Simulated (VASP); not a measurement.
Al2Ru: single point with PBEsol

Al2Ru:

```
CELL_PARAMETERS angstrom
0.05292 3.99733 4.29016
2.41165 0.02287 4.29773
2.36293 3.97693 0.04688
ATOMIC_POSITIONS crystal
Al 0.08903 0.42592 0.08601
Al 0.44783 0.06240 0.37025
Al 0.18956 0.81713 0.15464
Al 0.77819 0.16980 0.89295
Ru 0.74018 0.74651 0.76424
Ru 0.50986 0.47072 0.48322
```

```json
{
 "Program": "VASP 6.6.1",
 "Task": "single point",
 "Functional": "PBEsol",
 "Potentials or basis": "VASP PAW PBE potentials, release 64 (Al, Ru_pv)",
 "Cutoff": "520 eV",
 "k mesh": "6 × 6 × 6",
 "Occupations": "gaussian, width 0.01 eV",
 "Spin": "no spin polarisation",
 "Dipole correction": "no",
 "Further INCAR settings": "ALGO = Normal; EDIFF = 1e-07; NBANDS = 29"
}
```

```
Pressure      : 11.0 GPa
Largest force : 6.307 eV/Å
```

Forces in eV/Å, atoms in the order of the input:
```
Al  -0.735 -0.907 -1.462
Al   3.062  2.183 -5.064
Al   1.686 -0.291  0.005
Al  -3.513 -1.470  5.013
Ru  -1.199 -0.369  0.532
Ru   0.699  0.855  0.976
```

Stress tensor (GPa, compression positive):
```
 5.07 -0.84 -7.90
-0.84  6.32 -4.08
-7.90 -4.08 21.55
```

Levels at points of the mesh, in eV from the Fermi level:
| k point | band 17 | band 18 | band 19 | band 20 | band 21 | band 22 | band 23 | band 24 |
| --- | --- | --- | --- | --- | --- | --- | --- | --- |
| (0.00, 0.00, 0.00) | -2.15 | -1.44 | -1.10 | -0.04 | 1.65 | 2.05 | 2.22 | 2.51 |
| (0.50, 0.00, 0.00) | -2.31 | -2.12 | -1.18 | -0.86 | 0.33 | 0.67 | 1.89 | 3.05 |
| (0.00, 0.50, 0.00) | -2.32 | -2.18 | -0.91 | -0.84 | 0.36 | 0.87 | 2.04 | 3.35 |
| (0.50, 0.50, 0.00) | -1.85 | -1.56 | -1.45 | -1.27 | 1.68 | 2.25 | 2.37 | 2.87 |
| (0.00, 0.00, 0.50) | -2.09 | -1.97 | -1.26 | -0.86 | 0.05 | 0.98 | 1.73 | 3.32 |
| (0.50, 0.00, 0.50) | -2.31 | -2.13 | -1.52 | -1.25 | 1.62 | 1.95 | 2.62 | 2.88 |
| (0.00, 0.50, 0.50) | -2.62 | -2.47 | -1.46 | -1.16 | 0.28 | 0.40 | 4.42 | 4.64 |
| (0.50, 0.50, 0.50) | -2.39 | -2.04 | -1.54 | -0.81 | 0.46 | 0.85 | 1.61 | 3.10 |

Run time: 5 min on 1 thread of Intel(R) Xeon(R) Platinum 8259CL CPU @ 2.50GHz (Skylake/Cascade Lake) (shared host), peak memory 0.38 GiB.

Caveat: the stress differs along the axes, from 5 to 22 GPa; the PAW data sets were made with another functional, which shifts forces and pressure a little.
